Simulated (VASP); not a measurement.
Write the native input for VASP 6.6.1 that does the following.

| Quantity | Value |
| --- | --- |
| Task | single point |
| Functional | LDA |
| Potentials or basis | VASP PAW LDA potentials, release 64 (Mg, S) |
| Cutoff | 600 eV |
| k mesh | 6 × 6 × 6 |
| Occupations | gaussian, width 0.01 eV |
| Spin | no spin polarisation |
| Dipole correction | no |
| Further INCAR settings | ALGO = Normal; EDIFF = 1e-06; NBANDS = 11 |

The structure of MgS lies in POSCAR:

```
MgS
1.0
   -0.0242659762      2.7810931390      2.7810931390
    2.7810931390     -0.0242659762      2.7810931390
    2.7810931390      2.7810931390     -0.0242659762
Mg S
1 1
Direct
   -0.0008703982     -0.0008703982     -0.0008703982
    0.2508703982      0.2508703982      0.2508703982
```

The input as run:

INCAR

```
ALGO = Normal
EDIFF = 1E-6
ENCUT = 600
GGA = CA
GGA_COMPAT = F
ISIF = 2
ISMEAR = 0
LASPH = T
LCHARG = F
LREAL = F
LWAVE = F
NBANDS = 11
NELM = 120
PREC = Accurate
SIGMA = 0.01
```

KPOINTS

```
k-points
0
Gamma
  6 6 6
```

Potentials or basis: VASP PAW LDA potentials, release 64 (Mg, S).

Command:

```sh
$ cat potpaw_LDA.64/Mg/POTCAR potpaw_LDA.64/S/POTCAR > POTCAR
$ mpirun -np 1 vasp_std > vasp.out
```

It gave:

| Item | Value |
| --- | --- |
| Pressure | -0.1 GPa |
| Band gap on the k mesh | 3.34 eV |

Run time: 7.6 s on 1 thread of Intel(R) Xeon(R) Processor (Emerald Rapids), on a shared host, peak memory 0.16 GiB.
